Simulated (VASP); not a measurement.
# NaF (a cell with a defect) in VASP: single point with PBEsol

Aim: the single point of NaF (a cell with a defect) with PBEsol.

Program: VASP 6.6.1. These are calculated values, not measurements. Logs are shortened: lines on timing, memory, paths and dates and some standing lists are left out, and cuts for length are marked.

## (1) The cell of the first run

The cell holds a defect, 62 atoms: a = 9.260 Å, b = 9.260 Å, c = 9.260 Å, α = 90.00°, β = 90.00°, γ = 90.00°.

## (2) Single point, PBEsol

INCAR

```
ALGO = Normal ; EDIFF = 1E-7
ENCUT = 520 ; GGA = PS
ISIF = 2 ; ISMEAR = -1
ISYM = 0 ; LASPH = True
LCHARG = False ; LREAL = Auto
LWAVE = False ; NBANDS = 254
NELM = 60 ; PREC = Accurate
SIGMA = 0.05
```

KPOINTS

```
Automatic mesh
0
Gamma
  1 1 1
  0.25 0.25 0.25
```

POSCAR

```
NaF
1.0
    9.2600000000      0.0000000000      0.0000000000
    0.0000000000      9.2600000000      0.0000000000
    0.0000000000      0.0000000000      9.2600000000
F Na
31 31
Direct
    0.2489250000      0.0002360000      0.0000150000
    0.2464280000      0.0002380000      0.5000360000
    0.2464330000      0.5002400000      0.0000330000
    0.7515330000      0.0002290000      0.0000310000
    0.7530620000      0.0002400000      0.5000350000
    0.7530530000      0.5002320000      0.0000710000
    0.7570170000      0.5002370000      0.5000360000
    0.0017140000      0.2507550000      0.0000280000
    0.0093730000      0.2562280000      0.5000300000
    0.0016880000      0.7497160000      0.0000310000
    0.0093580000      0.7442680000      0.5000340000
    0.4989480000      0.2488470000      0.0000280000
    0.4950700000      0.2371590000      0.5000310000
    0.4989310000      0.7516130000      0.0000360000
    0.4950530000      0.7633040000      0.5000250000
    0.0017120000      0.0002420000      0.2505460000
    0.0017030000      0.0002490000      0.7495110000
    0.0093870000      0.5002430000      0.2560210000
    0.0093430000      0.5002470000      0.7440700000
    0.4989470000      0.0002400000      0.2486440000
    0.4989400000      0.0002290000      0.7514100000
    0.4950450000      0.5002300000      0.2369790000
    0.4950780000      0.5002430000      0.7631150000
    0.2493540000      0.2549990000      0.2547940000
    0.2493540000      0.2550310000      0.7452550000
    0.2493420000      0.7454770000      0.2547920000
    0.2493360000      0.7454700000      0.7452500000
    0.7514440000      0.2506490000      0.2504460000
    0.7514480000      0.2506450000      0.7496250000
    0.7514300000      0.7498240000      0.2504470000
    0.7514260000      0.7498280000      0.7496230000
    0.9990820000      0.0002320000      0.0000290000
    0.9974950000      0.0002320000      0.5000270000
    0.9974850000      0.5002260000      0.0000330000
    0.9856200000      0.5002430000      0.5000300000
    0.5015530000      0.0002240000      0.0000220000
    0.5037070000      0.0002300000      0.5000250000
    0.5036950000      0.5002300000      0.0000450000
    0.2516760000      0.2489360000      0.0000280000
    0.2558630000      0.2344870000      0.5000260000
    0.2516540000      0.7515320000      0.0000290000
    0.2558570000      0.7659830000      0.5000190000
    0.7488240000      0.2507160000      0.0000280000
    0.7401100000      0.2563640000      0.5000390000
    0.7488020000      0.7497390000      0.0000270000
    0.7400730000      0.7440950000      0.5000350000
    0.2516790000      0.0002360000      0.2487250000
    0.2516740000      0.0002460000      0.7513190000
    0.2558530000      0.5002300000      0.2342890000
    0.2558640000      0.5002510000      0.7657780000
    0.7488230000      0.0002310000      0.2505220000
    0.7488130000      0.0002320000      0.7495430000
    0.7400670000      0.5002340000      0.2561790000
    0.7401050000      0.5002310000      0.7439030000
    0.9992970000      0.2507750000      0.2505530000
    0.9993100000      0.2507640000      0.7494920000
    0.9992870000      0.7497010000      0.2505580000
    0.9992850000      0.7497220000      0.7495070000
    0.5011060000      0.2553640000      0.2551620000
    0.5011090000      0.2553670000      0.7449020000
    0.5010940000      0.7451010000      0.2551510000
    0.5010900000      0.7451030000      0.7448990000
```

Potentials or basis: VASP PAW PBE potentials, release 64 (F, Na_pv).

Run with:

```console
cat potpaw_PBE.64/F/POTCAR potpaw_PBE.64/Na_pv/POTCAR > POTCAR
mpirun -np 1 vasp_std > vasp.out
```

OUTCAR:

```text
EDIFF = 1E-7
   ENCUT = 520
   GGA = PS
   ISIF = 2
   ISMEAR = -1
   ISYM = 0
   LASPH = True
   LREAL = Auto
   NELM = 60
   PREC = Accurate

 ion  position               nearest neighbor table
   1  0.249  0.000  0.000-  48 2.30  39 2.30  41 2.30  47 2.30  32 2.31  36 2.34
   2  0.246  0.000  0.500-  40 2.17  42 2.17  33 2.31  48 2.33  47 2.33
   3  0.246  0.500  0.000-  50 2.17  49 2.17  34 2.31  41 2.33  39 2.33
   4  0.752  0.000  0.000-  32 2.29  36 2.31  43 2.32  52 2.32  45 2.32  51 2.32
   5  0.753  0.000  0.500-  33 2.26  37 2.31  52 2.31  51 2.31
   6  0.753  0.500  0.000-  34 2.26  38 2.31  45 2.31  43 2.31
   7  0.757  0.500  0.500-  35 2.12  53 2.26  46 2.26  54 2.26  44 2.26
   8  0.002  0.251  0.000-  34 2.31  39 2.31  55 2.32  32 2.32  56 2.32  43 2.34
   9  0.009  0.256  0.500-  35 2.27  40 2.29  56 2.31  55 2.31
  10  0.002  0.750  0.000-  34 2.31  41 2.31  32 2.32  58 2.32  57 2.32  45 2.34
  11  0.009  0.744  0.500-  35 2.27  42 2.29  58 2.31  57 2.31
  12  0.499  0.249  0.000-  39 2.29  36 2.30  43 2.31  38 2.33
  13  0.495  0.237  0.500-  37 2.20  40 2.22  59 2.27  60 2.27  44 2.28
  14  0.499  0.752  0.000-  41 2.29  36 2.30  45 2.31  38 2.33
  15  0.495  0.763  0.500-  37 2.20  42 2.22  62 2.27  61 2.27  46 2.28
  16  0.002  0.000  0.251-  33 2.31  47 2.31  32 2.32  55 2.32  57 2.32  51 2.34
  17  0.002  0.000  0.750-  33 2.31  48 2.31  56 2.32  32 2.32  58 2.32  52 2.34
  18  0.009  0.500  0.256-  35 2.27  49 2.29  57 2.31  55 2.31
  19  0.009  0.500  0.744-  35 2.27  50 2.29  58 2.31  56 2.31
  20  0.499  0.000  0.249-  47 2.29  36 2.30  51 2.31  37 2.33
  21  0.499  0.000  0.751-  48 2.29  36 2.30  52 2.31  37 2.33
  22  0.495  0.500  0.237-  38 2.20  49 2.22  59 2.27  61 2.27  53 2.28
[... 23 lines left out ...]
  46  0.740  0.744  0.500-   7 2.26  15 2.28  31 2.31  30 2.31
  47  0.252  0.000  0.249-  20 2.29   1 2.30  16 2.31   2 2.33
  48  0.252  0.000  0.751-  21 2.29   1 2.30  17 2.31   2 2.33
  49  0.256  0.500  0.234-   3 2.17  22 2.22  24 2.28  26 2.28  18 2.29
  50  0.256  0.500  0.766-   3 2.17  23 2.22  27 2.28  25 2.28  19 2.29
  51  0.749  0.000  0.251-   5 2.31  20 2.31  30 2.32  28 2.32   4 2.32  16 2.34
  52  0.749  0.000  0.750-   5 2.31  21 2.31  31 2.32  29 2.32   4 2.32  17 2.34
  53  0.740  0.500  0.256-   7 2.26  22 2.28  28 2.31  30 2.31
  54  0.740  0.500  0.744-   7 2.26  23 2.28  29 2.31  31 2.31
  55  0.999  0.251  0.251-  28 2.30  18 2.31   9 2.31  24 2.32   8 2.32  16 2.32
  56  0.999  0.251  0.749-  29 2.30   9 2.31  19 2.31  25 2.32  17 2.32   8 2.32
  57  0.999  0.750  0.251-  30 2.30  18 2.31  11 2.31  26 2.32  10 2.32  16 2.32
  58  0.999  0.750  0.750-  31 2.30  11 2.31  19 2.31  27 2.32  10 2.32  17 2.32
  59  0.501  0.255  0.255-  22 2.27  13 2.27  28 2.32  24 2.33
  60  0.501  0.255  0.745-  13 2.27  23 2.27  29 2.32  25 2.33
  61  0.501  0.745  0.255-  22 2.27  15 2.27  30 2.32  26 2.33
  62  0.501  0.745  0.745-  23 2.27  15 2.27  31 2.32  27 2.33

IMPORTANT INFORMATION: All symmetrisations will be switched off!
NOSYMM: (Re-)initialisation of all symmetry stuff for point group C_1.

----------------------------------------------------------------------------------------

                                     Primitive cell

  volume of cell :     794.0228

  direct lattice vectors                    reciprocal lattice vectors
     9.260000000  0.000000000  0.000000000     0.107991361  0.000000000  0.000000000
     0.000000000  9.260000000  0.000000000     0.000000000  0.107991361  0.000000000
     0.000000000  0.000000000  9.260000000     0.000000000  0.000000000  0.107991361

  length of vectors
     9.260000000  9.260000000  9.260000000     0.107991361  0.107991361  0.107991361

  position of ions in fractional coordinates (direct lattice)
     0.248925000  0.000236000  0.000015000
     0.246428000  0.000238000  0.500036000
     0.246433000  0.500240000  0.000033000
     0.751533000  0.000229000  0.000031000
     0.753062000  0.000240000  0.500035000
     0.753053000  0.500232000  0.000071000
[... 54 lines left out ...]
     0.501094000  0.745101000  0.255151000
     0.501090000  0.745103000  0.744899000

  ion indices of the primitive-cell ions
   primitive index   ion index
                 1           1
                 2           2
                 3           3
                 4           4
                 5           5
                 6           6
[... 54 lines left out ...]
                61          61
                62          62

----------------------------------------------------------------------------------------

 KPOINTS: Automatic mesh

Automatic generation of k-mesh.
 Grid dimensions read from file:
 generate k-points for:    1    1    1

 Generating k-lattice:

  Cartesian coordinates                     Fractional coordinates (reciprocal lattice)
     0.107991361  0.000000000  0.000000000     1.000000000  0.000000000  0.000000000
     0.000000000  0.107991361  0.000000000     0.000000000  1.000000000  0.000000000
     0.000000000  0.000000000  0.107991361     0.000000000  0.000000000  1.000000000

  Length of vectors
     0.107991361  0.107991361  0.107991361

  Shift w.r.t. Gamma in fractional coordinates (k-lattice)
     0.250000000  0.250000000  0.250000000

 Subroutine IBZKPT returns following result:
 ===========================================

 Found      4 irreducible k-points:

 Following reciprocal coordinates:
            Coordinates               Weight
  0.250000  0.250000  0.250000      2.000000
 -0.250000  0.250000  0.250000      2.000000
 -0.250000 -0.250000  0.250000      2.000000
  0.250000 -0.250000  0.250000      2.000000
   k-points           NKPTS =      4   k-points in BZ     NKDIM =      4   number of bands    NBANDS=    254
   number of dos      NEDOS =    301   number of ions     NIONS =     62
   total plane-waves  NPLWV = 343000
   dimension x,y,z NGX =    70 NGY =   70 NGZ =   70
   dimension x,y,z NGXF=   140 NGYF=  140 NGZF=  140
   ions per type =              31  31
   NGX,Y,Z   is equivalent  to a cutoff of  12.57, 12.57, 12.57 a.u.
   NGXF,Y,Z  is equivalent  to a cutoff of  25.13, 25.13, 25.13 a.u.
 SYSTEM =  unknown system
   PREC   = accura    normal or accurate (medium, high low for compatibility)
   ISTART =      0    job   : 0-new  1-cont  2-samecut
   ICHARG =      2    charge: 1-file 2-atom 10-const
   ISPIN  =      1    spin polarized calculation?
   LNONCOLLINEAR =      F non collinear calculations
   LSORBIT =      F    spin-orbit coupling
   LASPH  =      T    aspherical Exc in radial PAW
   ENCUT  =  520.0 eV  38.22 Ry    6.18 a.u.  17.22 17.22 17.22*2*pi/ulx,y,z
   NELM   =     60;   NELMIN=  2; NELMDL= -5     # of ELM steps
   EDIFF  = 0.1E-06   stopping-criterion for ELM
   LREAL  =      T    real-space projection
   EDIFFG = 0.1E-05   stopping-criterion for IOM
   NSW    =      0    number of steps for IOM
   IBRION =     -1    ionic relax: 0-MD 1-quasi-New 2-CG
   NFREE  =      0    steps in history (QN), initial steepest desc. (CG)
   ISIF   =      2    stress and relaxation
   ISYM   =      0    0-nonsym 1-usesym 2-fastsym
   POTIM  = 0.5000    time-step for ionic-motion
   TEBEG  =    0.0;   TEEND  =   0.0 temperature during run
   PSTRESS=    0.0 pullay stress
   NELECT =     434.0000    total number of electrons
   NUPDOWN=      -1.0000    fix difference up-down
   EMIN   =  10.00;   EMAX   =-10.00  energy-range for DOS
   EFERMI =   0.00;   METHOD = LEGACY
   ISMEAR =    -1;   SIGMA  =   0.05  broadening in eV -4-tet -1-fermi 0-gaus
   EFERMI_NEDOS =   21; number of points for ismear=-14 and -15
   IALGO  =     38    algorithm
   IMIX   =      4    mixing-type and parameters
     AMIX     =   0.40;   BMIX     =  1.00
     AMIX_MAG =   1.60;   BMIX_MAG =  1.00
  volume/ion in A,a.u.               =      12.81        86.42
  Fermi-wavevector in a.u.,A,eV,Ry     =   1.338527  2.529449 24.376934  1.791654
  Thomas-Fermi vector in A             =   2.466990
   LORBIT       =      0    0 simple, 1 ext, 2 COOP (PROOUT), +10 PAW based schemes
   GGA     = PS    functional components
   LHFCALC =     F    Hartree Fock is set to
   AEXX    =    0.0000 exact exchange contribution
   IVDW    =     0    specifies the selected vdW correction
   LEPSILON=     F    determine dielectric tensor
   LRPA    =     F    only Hartree local field effects (RPA)
 non-spin polarized calculation
  energy-cutoff  :      520.00
  volume of cell :      794.02
 maximum number of plane-waves:     21404
 NGX is ok and might be reduce to    70

 number of electron     433.9999709 magnetization

 Free energy of the ion-electron system (eV)
  ---------------------------------------------------
  ext. energy  EPLUGINS =         0.00000000
  ---------------------------------------------------
  free energy    TOTEN  =      -270.26559544 eV

  energy without entropy =     -270.26559544  energy(sigma->0) =     -270.26559544

 E-fermi :  -0.8704     XC(G=0):  -9.1339

 val. band max:       -2.0978129338   @ k =   0.2500  -0.2500   0.2500
 cond. band min:       3.8744322141   @ k =  -0.2500   0.2500   0.2500
 fundamental gap:      5.9722451479
 Fermi energy:        -0.8703749999

 k-point     1 :       0.2500    0.2500    0.2500
  band No.  band energies     occupation
      1     -22.1035      2.00000
      2     -22.0754      2.00000
      3     -22.0504      2.00000
      4     -21.9605      2.00000
      5     -21.9563      2.00000
      6     -21.9154      2.00000
[... 917 lines left out ...]
    228       7.5024      0.00000
    229       7.9149      0.00000
 [bands above 229 left out]

------------------------ aborting loop because EDIFF is reached ----------------------------------------

  FORCE on cell =-STRESS in cart. coord.  units (eV):
  Direction    XX          YY          ZZ          XY          YZ          ZX
  --------------------------------------------------------------------------------------
  -------------------------------------------------------------------------------------
  Total        0.1707885      1.4182297      1.4135274      0.0009299     -0.0000707      0.0008790
  in kB        0.3446166      2.8617006      2.8522124      0.0018764     -0.0001426      0.0017736
  external PRESSURE =       2.0195098 kB  Pullay stress =       0.0000000 kB

 VOLUME and BASIS-vectors are now :
 -----------------------------------------------------------------------------
  energy-cutoff  :      520.00
  volume of cell :      794.02
      direct lattice vectors                 reciprocal lattice vectors
     9.260000000  0.000000000  0.000000000     0.107991361  0.000000000  0.000000000
     0.000000000  9.260000000  0.000000000     0.000000000  0.107991361  0.000000000
     0.000000000  0.000000000  9.260000000     0.000000000  0.000000000  0.107991361

 POSITION                                       TOTAL-FORCE (eV/Angst)
 -----------------------------------------------------------------------------------
      2.30505      0.00219      0.00014         0.001367     -0.000641      0.000250
      2.28192      0.00220      4.63033        -0.001045     -0.000868      0.000006
      2.28197      4.63222      0.00031        -0.001301     -0.000827      0.000182
      6.95920      0.00212      0.00029        -0.002660     -0.001242      0.000186
      6.97335      0.00222      4.63032        -0.003609     -0.000919     -0.000084
      6.97327      4.63215      0.00066        -0.003837     -0.001040     -0.000776
[... 54 lines left out ...]
      4.64013      6.89964      2.36270         0.000917      0.002904     -0.002508
      4.64009      6.89965      6.89776         0.001038      0.002756      0.002614
 -----------------------------------------------------------------------------------
    total drift:                                0.008262     -0.005387      0.003325

  FREE ENERGIE OF THE ION-ELECTRON SYSTEM (eV)
  ---------------------------------------------------
  free  energy   TOTEN  =      -270.2655954363 eV

  energy  without entropy=     -270.2655954362  energy(sigma->0) =     -270.26559544
```

It took 61 min on 1 thread of Intel Xeon 8259CL, shared host; peak memory 0.98 GiB.

What came out:

| Property | Result |
| --- | --- |
| Free energy | -270.2656 eV |
| Pressure | 0.2 GPa |
| Largest force | 0.023 eV/Å |
| Band gap on the k mesh | 5.97 eV |

Forces on the atoms (eV/Å):
```
F    0.001 -0.001  0.000
F   -0.001 -0.001  0.000
F   -0.001 -0.001  0.000
F   -0.003 -0.001  0.000
F   -0.004 -0.001  0.000
F   -0.004 -0.001 -0.001
F   -0.022 -0.006 -0.001
F   -0.002 -0.003  0.000
F   -0.005 -0.001  0.000
F    0.000  0.002 -0.001
F   -0.004  0.002  0.000
F    0.002  0.002  0.000
F    0.001  0.014  0.000
F    0.001 -0.001  0.000
F    0.003 -0.014  0.000
F   -0.001  0.000 -0.002
F   -0.001  0.000  0.003
F   -0.005  0.001 -0.001
F   -0.004  0.001  0.001
F    0.002  0.000  0.002
F    0.003  0.001 -0.002
F    0.002  0.000  0.014
F    0.001  0.000 -0.013
F   -0.001 -0.003 -0.001
F   -0.001 -0.003  0.002
F   -0.002  0.002 -0.003
F   -0.002  0.003  0.002
F    0.001  0.000  0.000
F    0.001  0.000  0.001
F    0.004  0.002  0.000
F    0.004  0.001  0.000
Na   0.001  0.000  0.000
Na   0.001  0.000  0.000
Na   0.001  0.001  0.000
Na   0.022  0.000  0.000
Na   0.000  0.000  0.000
Na  -0.001  0.001  0.000
Na  -0.001  0.001  0.000
Na   0.000  0.001  0.000
Na  -0.003  0.018  0.000
Na   0.000  0.000  0.000
Na  -0.003 -0.017  0.000
Na   0.000  0.000  0.000
Na   0.006 -0.004  0.000
Na   0.001  0.001  0.000
Na   0.006  0.005  0.000
Na  -0.001  0.000  0.001
Na   0.000  0.000  0.000
Na  -0.003  0.000  0.018
Na  -0.003  0.000 -0.018
Na   0.000  0.000 -0.001
Na   0.000  0.000  0.000
Na   0.006  0.000 -0.005
Na   0.006  0.000  0.005
Na  -0.001 -0.002 -0.002
Na  -0.002 -0.002  0.002
Na  -0.001  0.002 -0.002
Na  -0.001  0.002  0.002
Na   0.001 -0.003 -0.003
Na   0.001 -0.002  0.003
Na   0.001  0.003 -0.003
Na   0.001  0.003  0.003
```

Caveat: the PAW data sets were made with another functional, which shifts forces and pressure a little.
